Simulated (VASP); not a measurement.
Be4ZnSe:

```
Be Zn Se
1.0
     0.00000    3.44772    3.44772
     3.44772    0.00000    3.44772
     3.44772    3.44772    0.00000
Be Zn Se
4 1 1
Direct
  0.87474 0.37509 0.37509
  0.37509 0.37509 0.37509
  0.37509 0.87474 0.37509
  0.37509 0.37509 0.87474
  0.75000 0.75000 0.75000
  0.00000 0.00000 0.00000
```

The cell was generated, and may not be a known phase.

- Program: VASP 6.6.1
- Task: relaxation of cell and atoms
- Functional: PBE
- Potentials or basis: VASP PAW PBE potentials, release 64 (Be, Zn, Se)
- Cutoff: 600 eV
- k mesh: 4 × 4 × 4
- Occupations: gaussian, width 0.2 eV
- Spin: no spin polarisation

At the start: pressure -11.6 GPa; volume 13.66 Å³/atom.

Task: How do energy, volume and symmetry change on relaxing?

Result: Over 5 steps the energy falls by 93.8 meV/atom and the volume is 11.46 Å³/atom (-16.1 %); space group F-43m (No. 216, to 0.1 Å) before and after.

Step by step:
```tsv
step	energy change (eV)	largest force (eV/Å)	pressure (GPa)	volume (Å³)
1	0.0000	0.3077	-11.56	81.96
2	-0.5447	0.1681	-2.44	70.82
3	-0.5610	0.1248	-0.04	68.96
4	-0.5610	0.1186	0.30	68.71
5	-0.5631	0.0415	0.28	68.76
```

Final structure:
```
Be Zn Se
1.0
     0.00000    3.25170    3.25170
     3.25170    0.00000    3.25170
     3.25170    3.25170    0.00000
Be Zn Se
4 1 1
Cartesian
  2.4527 4.0507 4.0507
  2.4527 2.4527 2.4527
  4.0507 2.4527 4.0507
  4.0507 4.0507 2.4527
  4.8776 4.8776 4.8776
  0.0000 3.2517 3.2517
```

Caveat: the k points lie up to 0.42 Å⁻¹ apart in the final cell, too coarse for converged energies and pressures of a metal; the volume moved by over 15 % at a fixed basis, so the end points are rough; the relaxation stopped at a loose force limit of 0.08 eV/Å, so its end isn't a converged minimum.

The PBE cell relaxation behind this (6 atoms in its input) took 36 s on one MPI rank of Intel Xeon 6975P-C (Granite Rapids). The command was `mpirun -np 1 vasp_std > vasp.out`. The host was shared, so the time is rough.
